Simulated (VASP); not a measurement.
# GaSb (I-4m2) in VASP: a series of runs

The runs below take GaSb through single point, with PBE.

All numbers are computed with VASP 6.6.1; they aren't measurements. Logs are shortened: lines on timing, memory, paths and dates and some standing lists are left out, and cuts for length are marked.

## 1. The cell of the first run

It takes space group I-4m2 (No. 119, tetragonal). Conventional cell: a = 5.661 Å, b = 5.661 Å, c = 2.909 Å, α = 90.00°, β = 90.00°, γ = 90.00°. Within 3.8 Å of Ga (site symmetry -4m2) lie 2 Ga at 2.91 Å and 8 Sb at 2.92 to 3.57 Å. Sb (site symmetry -4m2) has 2 Sb at 2.91 Å and 8 Ga at 2.92 to 3.57 Å within 3.8 Å.

## 2. Single point, PBE

INCAR reads:

```
SYSTEM = GaSb
PREC = Accurate ; ENCUT = 520
EDIFF = 1E-7 ; ISMEAR = 0
SIGMA = 0.15 ; LREAL = .False.
LASPH = .True. ; NELM = 100
ALGO = Normal ; ISIF = 2
LWAVE = .False. ; LCHARG = .False.
GGA = PE ; NBANDS = 16
```

KPOINTS reads:

```
Automatic mesh
0
Gamma
  16 16 16
  0 0 0
```

POSCAR reads:

```
GaSb
1.0
   -2.8305000000      2.8305000000      1.4546500000
    2.8305000000     -2.8305000000      1.4546500000
    2.8305000000      2.8305000000     -1.4546500000
Ga Sb
1 1
Direct
    0.2500000000      0.7500000000      0.5000000000
    0.0000000000      0.0000000000      0.0000000000
```

Potentials or basis: VASP PAW PBE potentials, release 64 (Ga_d, Sb).

Run with:

```console
> cat potpaw_PBE.64/Ga_d/POTCAR potpaw_PBE.64/Sb/POTCAR > POTCAR
> mpirun -np 1 vasp_std > vasp.out
```

OUTCAR:

```text
SYSTEM = GaSb
   PREC = Accurate
   ENCUT = 520
   EDIFF = 1E-7
   ISMEAR = 0
   LREAL = .False.
   LASPH = .True.
   NELM = 100
   ISIF = 2
   GGA = PE

 ion  position               nearest neighbor table
   1  0.250  0.750  0.500-   2 2.92   2 2.92   2 2.92   2 2.92
   2  0.000  0.000  0.000-   1 2.92   1 2.92   1 2.92   1 2.92

  LATTYP: Found a body centered tetragonal cell.
 ALAT       =     5.6610000000
 C/A-ratio  =     0.5139198022

  Lattice vectors:

 A1 = (  -2.8305000000,   2.8305000000,   1.4546500000)
 A2 = (   2.8305000000,  -2.8305000000,   1.4546500000)
 A3 = (   2.8305000000,   2.8305000000,  -1.4546500000)

Analysis of symmetry for initial positions (statically):
=====================================================================
 Subroutine PRICEL returns:
 Original cell was already a primitive cell.

 Routine SETGRP: Setting up the symmetry group for a
 body centered tetragonal supercell.

 Subroutine GETGRP returns: Found  8 space group operations
 (whereof  8 operations were pure point group operations)
 out of a pool of 16 trial point group operations.

The static configuration has the point symmetry D_2d.

Analysis of symmetry for dynamics (positions and initial velocities):
=====================================================================
 Subroutine PRICEL returns:
 Original cell was already a primitive cell.

 Routine SETGRP: Setting up the symmetry group for a
 body centered tetragonal supercell.

 Subroutine GETGRP returns: Found  8 space group operations
 (whereof  8 operations were pure point group operations)
 out of a pool of 16 trial point group operations.

The dynamic configuration has the point symmetry D_2d.

 Subroutine INISYM returns: Found  8 space group operations
 (whereof  8 operations are pure point group operations),
 and found     1 'primitive' translations

----------------------------------------------------------------------------------------

                                     Primitive cell

  volume of cell :      46.6171

  direct lattice vectors                    reciprocal lattice vectors
    -2.830500000  2.830500000  1.454650000     0.000000000  0.176647235  0.343725295
     2.830500000 -2.830500000  1.454650000     0.176647235  0.000000000  0.343725295
     2.830500000  2.830500000 -1.454650000     0.176647235  0.176647235  0.000000000

  length of vectors
     4.259045330  4.259045330  4.259045330     0.386459990  0.386459990  0.249816916

  position of ions in fractional coordinates (direct lattice)
     0.250000000  0.750000000  0.500000000
     0.000000000  0.000000000  0.000000000

  ion indices of the primitive-cell ions
   primitive index   ion index
                 1           1
                 2           2

----------------------------------------------------------------------------------------

 KPOINTS: Automatic mesh

Automatic generation of k-mesh.
 Grid dimensions read from file:
 generate k-points for:   16   16   16

 Generating k-lattice:

  Cartesian coordinates                     Fractional coordinates (reciprocal lattice)
     0.000000000  0.011040452  0.021482831     0.062500000  0.000000000 -0.000000000
     0.011040452  0.000000000  0.021482831     0.000000000  0.062500000 -0.000000000
     0.011040452  0.011040452  0.000000000     0.000000000  0.000000000  0.062500000

  Length of vectors
     0.024153749  0.024153749  0.015613557

  Shift w.r.t. Gamma in fractional coordinates (k-lattice)
     0.000000000  0.000000000  0.000000000

 Subroutine IBZKPT returns following result:
 ===========================================

 Found    349 irreducible k-points:

 Following reciprocal coordinates:
            Coordinates               Weight
  0.000000  0.000000  0.000000      1.000000
  0.062500  0.000000 -0.000000      8.000000
  0.125000  0.000000 -0.000000      8.000000
  0.187500  0.000000  0.000000      8.000000
  0.250000  0.000000 -0.000000      8.000000
  0.312500  0.000000  0.000000      8.000000
[... 16 lines left out ...]
 -0.125000  0.062500  0.000000     16.000000
 -0.062500  0.062500  0.000000      4.000000
 [... further k-points ...]
   k-points           NKPTS =    349   k-points in BZ     NKDIM =    349   number of bands    NBANDS=     16
   number of dos      NEDOS =    301   number of ions     NIONS =      2
   total plane-waves  NPLWV =  32768
   dimension x,y,z NGX =    32 NGY =   32 NGZ =   32
   dimension x,y,z NGXF=    64 NGYF=   64 NGZF=   64
   ions per type =               1   1
   NGX,Y,Z   is equivalent  to a cutoff of  12.49, 12.49, 12.49 a.u.
   NGXF,Y,Z  is equivalent  to a cutoff of  24.98, 24.98, 24.98 a.u.
 SYSTEM =  GaSb
   PREC   = accura    normal or accurate (medium, high low for compatibility)
   ISTART =      0    job   : 0-new  1-cont  2-samecut
   ICHARG =      2    charge: 1-file 2-atom 10-const
   ISPIN  =      1    spin polarized calculation?
   LNONCOLLINEAR =      F non collinear calculations
   LSORBIT =      F    spin-orbit coupling
   LASPH  =      T    aspherical Exc in radial PAW
   ENCUT  =  520.0 eV  38.22 Ry    6.18 a.u.   7.92  7.92  7.92*2*pi/ulx,y,z
   NELM   =    100;   NELMIN=  2; NELMDL= -5     # of ELM steps
   EDIFF  = 0.1E-06   stopping-criterion for ELM
   LREAL  =      F    real-space projection
   EDIFFG = 0.1E-05   stopping-criterion for IOM
   NSW    =      0    number of steps for IOM
   IBRION =     -1    ionic relax: 0-MD 1-quasi-New 2-CG
   NFREE  =      0    steps in history (QN), initial steepest desc. (CG)
   ISIF   =      2    stress and relaxation
   ISYM   =      2    0-nonsym 1-usesym 2-fastsym
   POTIM  = 0.5000    time-step for ionic-motion
   TEBEG  =    0.0;   TEEND  =   0.0 temperature during run
   PSTRESS=    0.0 pullay stress
   NELECT =      18.0000    total number of electrons
   NUPDOWN=      -1.0000    fix difference up-down
   EMIN   =  10.00;   EMAX   =-10.00  energy-range for DOS
   EFERMI =   0.00;   METHOD = LEGACY
   ISMEAR =     0;   SIGMA  =   0.15  broadening in eV -4-tet -1-fermi 0-gaus
   EFERMI_NEDOS =   21; number of points for ismear=-14 and -15
   IALGO  =     38    algorithm
   IMIX   =      4    mixing-type and parameters
     AMIX     =   0.40;   BMIX     =  1.00
     AMIX_MAG =   1.60;   BMIX_MAG =  1.00
  volume/ion in A,a.u.               =      23.31       157.29
  Fermi-wavevector in a.u.,A,eV,Ry     =   1.192113  2.252767 19.335691  1.421133
  Thomas-Fermi vector in A             =   2.328159
   LORBIT       =      0    0 simple, 1 ext, 2 COOP (PROOUT), +10 PAW based schemes
   GGA     = PE    functional components
   LHFCALC =     F    Hartree Fock is set to
   AEXX    =    0.0000 exact exchange contribution
   IVDW    =     0    specifies the selected vdW correction
   LEPSILON=     F    determine dielectric tensor
   LRPA    =     F    only Hartree local field effects (RPA)
 non-spin polarized calculation
 Gauss-broadening in eV      SIGMA  =   0.15
  energy-cutoff  :      520.00
  volume of cell :       46.62
 maximum number of plane-waves:      1282
   NGX = 15   NGY = 15   NGZ = 15

 number of electron      18.0000002 magnetization

 Free energy of the ion-electron system (eV)
  ---------------------------------------------------
  ext. energy  EPLUGINS =         0.00000000
  ---------------------------------------------------
  free energy    TOTEN  =        -6.91402261 eV

  energy without entropy =       -6.90613036  energy(sigma->0) =       -6.91007649

 E-fermi :   6.9462     XC(G=0): -10.3917

 val. band max:        6.9365064344   @ k =  -0.2500  -0.3125   0.0625
 cond. band min:       6.9538854312   @ k =   0.4375   0.3125   0.0625
 fundamental gap:      0.0173789968
 Fermi energy:         6.9461706654

 k-point     1 :       0.0000    0.0000    0.0000
  band No.  band energies     occupation
      1      -8.0563      2.00000
      2      -7.9172      2.00000
      3      -7.9123      2.00000
      4      -7.8448      2.00000
      5      -7.8448      2.00000
      6      -5.3597      2.00000
[... 8 lines left out ...]
     15      17.1565      0.00000
     16      17.2024      0.00000

 k-point     2 :       0.0625    0.0000   -0.0000
  band No.  band energies     occupation
      1      -8.0465      2.00000
      2      -7.9173      2.00000
      3      -7.9112      2.00000
      4      -7.8492      2.00000
      5      -7.8492      2.00000
      6      -5.2727      2.00000
[... 8 lines left out ...]
     15      16.7862      0.00000
     16      17.6506      0.00000

 k-point     3 :       0.1250    0.0000   -0.0000
  band No.  band energies     occupation
      1      -8.0186      2.00000
      2      -7.9174      2.00000
      3      -7.9081      2.00000
      4      -7.8617      2.00000
      5      -7.8615      2.00000
      6      -5.0116      2.00000
[... 8 lines left out ...]
     15      16.6847      0.00000
     16      16.9423      0.00000

 k-point     4 :       0.1875    0.0000    0.0000
  band No.  band energies     occupation
      1      -7.9771      2.00000
      2      -7.9177      2.00000
      3      -7.9038      2.00000
      4      -7.8803      2.00000
      5      -7.8796      2.00000
      6      -4.5769      2.00000
[... 8 lines left out ...]
     15      15.7945      0.00000
     16      15.9859      0.00000
[... 324 lines left out ...]
 k-point    22 :      -0.1875    0.0625    0.0000
  band No.  band energies     occupation
      1      -8.0178      2.00000
      2      -7.9195      2.00000
      3      -7.9069      2.00000
      4      -7.8618      2.00000
      5      -7.8611      2.00000
      6      -4.9195      2.00000
[... 8 lines left out ...]
     15      16.8254      0.00000
     16      17.2647      0.00000

 k-point    23 :      -0.1250    0.0625    0.0000
  band No.  band energies     occupation
      1      -8.0459      2.00000
      2      -7.9187      2.00000
      3      -7.9103      2.00000
      4      -7.8493      2.00000
      5      -7.8488      2.00000
      6      -5.2110      2.00000
[... 8 lines left out ...]
     15      17.1224      0.00000
     16      17.9725      0.00000

 k-point    24 :      -0.0625    0.0625    0.0000
  band No.  band energies     occupation
      1      -8.0560      2.00000
      2      -7.9180      2.00000
      3      -7.9119      2.00000
      4      -7.8448      2.00000
      5      -7.8446      2.00000
      6      -5.3288      2.00000
[... 8 lines left out ...]
     15      17.2039      0.00000
     16      17.3522      0.00000

 [... further k-points ...]
[... 5 lines left out ...]
  --------------------------------------------------------------------------------------
  -------------------------------------------------------------------------------------
  Total       -0.0210626     -0.0210626      2.3230511      0.0000000     -0.0000000      0.0000000
  in kB       -0.7239003     -0.7239003     79.8407360      0.0000000     -0.0000000      0.0000000
  external PRESSURE =      26.1309785 kB  Pullay stress =       0.0000000 kB

 VOLUME and BASIS-vectors are now :
 -----------------------------------------------------------------------------
  energy-cutoff  :      520.00
  volume of cell :       46.62
      direct lattice vectors                 reciprocal lattice vectors
    -2.830500000  2.830500000  1.454650000     0.000000000  0.176647235  0.343725295
     2.830500000 -2.830500000  1.454650000     0.176647235  0.000000000  0.343725295
     2.830500000  2.830500000 -1.454650000     0.176647235  0.176647235  0.000000000

 POSITION                                       TOTAL-FORCE (eV/Angst)
 -----------------------------------------------------------------------------------
      2.83050      0.00000      0.72732        -0.000000      0.000000     -0.000000
      0.00000      0.00000      0.00000         0.000000     -0.000000      0.000000
 -----------------------------------------------------------------------------------
    total drift:                                0.000000     -0.000000      0.000000

  FREE ENERGIE OF THE ION-ELECTRON SYSTEM (eV)
  ---------------------------------------------------
  free  energy   TOTEN  =        -6.9140226125 eV

  energy  without entropy=       -6.9061303582  energy(sigma->0) =       -6.91007649
```

Run time: 75 s. Hardware: 1 thread of Intel Xeon 6975P-C (Granite Rapids), shared host; peak memory 0.39 GiB.

What came out:

```yaml
Free_energy: -6.9140 eV
Pressure: 2.6 GPa
Band_gap_on_the_k_mesh: zero (bands 9 and 10 overlap by 4.22 eV)
```

Stress tensor (GPa, compression positive):
```
-0.07  0.00  0.00
 0.00 -0.07  0.00
 0.00  0.00  7.98
```

Levels at points of the mesh, in eV from the Fermi level:
```tsv
k point	band 6	band 7	band 8	band 9	band 10	band 11	band 12	band 13
(0.00, 0.00, 0.00)	-12.31	-4.00	-2.43	-2.43	2.95	6.37	6.37	7.10
(0.50, 0.00, 0.00)	-7.65	-5.55	-2.60	-1.35	-1.01	2.55	3.19	5.03
(0.50, 0.50, 0.00)	-11.05	-8.34	-0.67	1.19	1.33	1.51	6.54	8.65
(0.50, 0.50, 0.50)	-10.08	-6.45	-5.27	-5.27	5.76	7.26	9.24	9.24
```

Caveat: the stress differs along the axes, from -0 to 8 GPa; spin-orbit coupling is left out, which moves the levels of the heavy elements.

## 3. Single point, PBE

This run uses another cell than the first one, of 25.16 Å³/atom.

INCAR reads:

```
SYSTEM = GaSb
PREC = Accurate
ENCUT = 520
EDIFF = 1E-6
ISMEAR = 0
SIGMA = 0.15
LREAL = .FALSE.
LASPH = .TRUE.
NELM = 80
ALGO = Normal
ISIF = 2
LWAVE = .FALSE.
LCHARG = .TRUE.
GGA = PE
LELF = .TRUE.
LVHAR = .TRUE.
NBANDS = 16
```

KPOINTS reads:

```
regular mesh
0
G
  16 16 16
  0 0 0
```

POSCAR reads:

```
GaSb
1.0
   -2.7659365100      2.7659365100      1.6444000000
    2.7659365100     -2.7659365100      1.6444000000
    2.7659365100      2.7659365100     -1.6444000000
Ga Sb
1 1
Direct
    0.2500000000      0.7500000000      0.5000000000
    0.0000000000      0.0000000000      0.0000000000
```

Potentials or basis: VASP PAW PBE potentials, release 64 (Ga_d, Sb).

Run with:

```console
> cat potpaw_PBE.64/Ga_d/POTCAR potpaw_PBE.64/Sb/POTCAR > POTCAR
> mpirun -np 1 vasp_std > vasp.out
```

Run time: 2 min. Hardware: 1 thread of Intel Xeon Platinum 8488C (Sapphire Rapids), shared host; peak memory 0.4 GiB.

The run converged. Its results:

```
Free energy            : -6.9773 eV
Pressure               : -1.6 GPa
Band gap on the k mesh : zero (bands 9 and 10 overlap by 4.66 eV)
```

Stress tensor (GPa, compression positive):
```
-1.11  0.00  0.00
 0.00 -1.11  0.00
 0.00  0.00 -2.58
```

Levels at points of the mesh, in eV from the Fermi level:
```csv
k point,band 7,band 8,band 9,band 10,band 11,band 12
"(0.00, 0.00, 0.00)",-2.81,-1.66,-1.66,3.61,4.36,6.85
"(0.50, 0.00, 0.00)",-5.50,-2.36,-1.51,-1.03,2.44,3.22
"(0.50, 0.50, 0.00)",-7.76,0.12,1.80,2.24,2.49,4.10
"(0.50, 0.50, 0.50)",-5.72,-4.69,-4.69,2.86,4.38,10.14
```

Caveat: spin-orbit coupling is left out, which moves the levels of the heavy elements.
